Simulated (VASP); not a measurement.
Input of a VASP 6.6.1 run:

File INCAR:

```
SYSTEM = CuAu3
ALGO = Normal
EDIFF = 1E-6
ENCUT = 600
GGA_COMPAT = .False.
ISIF = 2
ISMEAR = -1
LASPH = .True.
LCHARG = .True.
LELF = .True.
LREAL = .False.
LVHAR = .True.
LWAVE = .False.
NBANDS = 30
NELM = 120
PREC = Accurate
SIGMA = 0.1
```

File KPOINTS:

```
k-points
0
Gamma
  8 8 8
  0 0 0
```

File POSCAR:

```
CuAu3
1.0
    3.9800000000      0.0000000000      0.0000000000
    0.0000000000      3.9800000000      0.0000000000
    0.0000000000      0.0000000000      3.9800000000
Cu Au
1 3
Direct
    0.0000000000      0.0000000000      0.0000000000
    0.0000000000      0.5000000000      0.5000000000
    0.5000000000      0.0000000000      0.5000000000
    0.5000000000      0.5000000000      0.0000000000
```

Potentials or basis: VASP PAW LDA potentials, release 64 (Cu, Au).

Run with:

```sh
$ cat potpaw_LDA.64/Cu/POTCAR potpaw_LDA.64/Au/POTCAR > POTCAR
$ mpirun -np 1 vasp_std > vasp.out
```

(1) Estimate the band gap on the k mesh.

(2) What does it give for the pressure?

## Answers

(1) zero (bands 22 and 23 overlap by 2.11 eV).

(2) -4.9 GPa.

Caveat: the cell stands under tension; spin-orbit coupling is left out, which moves the levels of the heavy elements.

Run time: the LDA single point behind this (4 atoms in its input) took 71 s of wall time on one MPI rank of Intel Xeon 8481C. The host was shared with other jobs, which can slow a run.
